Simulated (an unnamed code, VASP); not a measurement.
Given: the input of a run of the unnamed code on Co.

input.yaml

```yaml
crystal:
  lattice:
    - [2.5190164704, 0.0, 0.0]
    - [-1.2595082352, 2.1815322559, 0.0]
    - [0.0, 0.0, 8.2468668932]
  atoms:
    - { symbol: Co, position: [0.6666666667, 0.3333333333, 0.75], spin: 2.0 }
    - { symbol: Co, position: [0.0, 0.0, 0.5], spin: 2.0 }
    - { symbol: Co, position: [0.3333333333, 0.6666666667, 0.25], spin: 2.0 }
    - { symbol: Co, position: [0.0, 0.0, 0.0], spin: 2.0 }
hamiltonian:
  xc: revpbe
  pseudopotentials: { kind: paw }
magnetization:
  spin_polarized: true
kpoints:
  mp_grid: { grid: [12, 12, 4] }
scf:
  occupations: { method: fermi_dirac, width: 0.05 }
output:
  forces: true
  stress: true
  eigenvalues: true
```

Potentials or basis: unnamed-code PAW.

The run is started by

```bash
$ dft run input.yaml --threads 2 --pin off --max-ram 5120MiB --backend cpu --events-out ev --progress --plain --runs-dir out
```

Problem. Translate it to VASP 6.6.1. Potentials there: VASP PAW PBE potentials, release 64 (Co).

Solution. As run (the cutoff follows the program's own potentials):

INCAR

```
PREC = Accurate ; ENCUT = 520
EDIFF = 1E-6 ; ISMEAR = -1
SIGMA = 0.05 ; LREAL = False
LASPH = True ; NELM = 150
ALGO = Normal ; ISIF = 2
LWAVE = False ; LCHARG = False
ISPIN = 2 ; MAGMOM = 2 2 2 2
LORBIT = 11 ; LMAXMIX = 4
GGA = RE ; NBANDS = 30
```

The input KPOINTS:

```
Automatic mesh
0
Gamma
  12 12 4
```

POSCAR

```
Co
1.0
    2.5190164704      0.0000000000      0.0000000000
   -1.2595082352      2.1815322559      0.0000000000
    0.0000000000      0.0000000000      8.2468668932
Co
4
Direct
    0.6666666667      0.3333333333      0.7500000000
    0.0000000000      0.0000000000      0.5000000000
    0.3333333333      0.6666666667      0.2500000000
    0.0000000000      0.0000000000      0.0000000000
```

Potentials or basis: VASP PAW PBE potentials, release 64 (Co).

Run with:

```console
$ cat potpaw_PBE.64/Co/POTCAR > POTCAR
$ mpirun -np 1 vasp_std > vasp.out
```

Both were run:

|  | VASP | unnamed code | unnamed code less VASP |
| --- | --- | --- | --- |
| gap on the k mesh at the Fermi level (eV) | none | none | - |
| pressure (GPa) | -3.6 | -3.1 | +0.48 |
| traceless stress, the component that is largest in VASP (GPa) | -1.98 | -1.96 | +0.020 |
| net moment per atom (μB) | 1.70 | 1.71 | +0.009 |
| size of the moment on the site where the two differ most (μB) | 1.73 | 1.79 | +0.061 |

VASP's potentials were made for PBE, not for revPBE. Site moments also hang on the region over which each program counts them. A gap of «none» marks a metal or a gap that the smearing closes. The functional is the same, so the differences come from potentials, cutoffs and numerics. VASP's potentials hold 36 valence electrons a cell and the unnamed code's 68, so a difference there can come from the potentials and not from the codes.

How long it took:

- unnamed code: 20 s of wall time on 2 threads of an Arm Neoverse N1, started by `dft run input.yaml --threads 2 --pin off --max-ram 5120MiB --backend cpu --events-out ev --progress --plain --runs-dir out`.

Each run was timed once on a host shared with other jobs, which can slow it. A time includes anything else that the run computed. The unnamed code was a development build. These times show the scale of the cost.
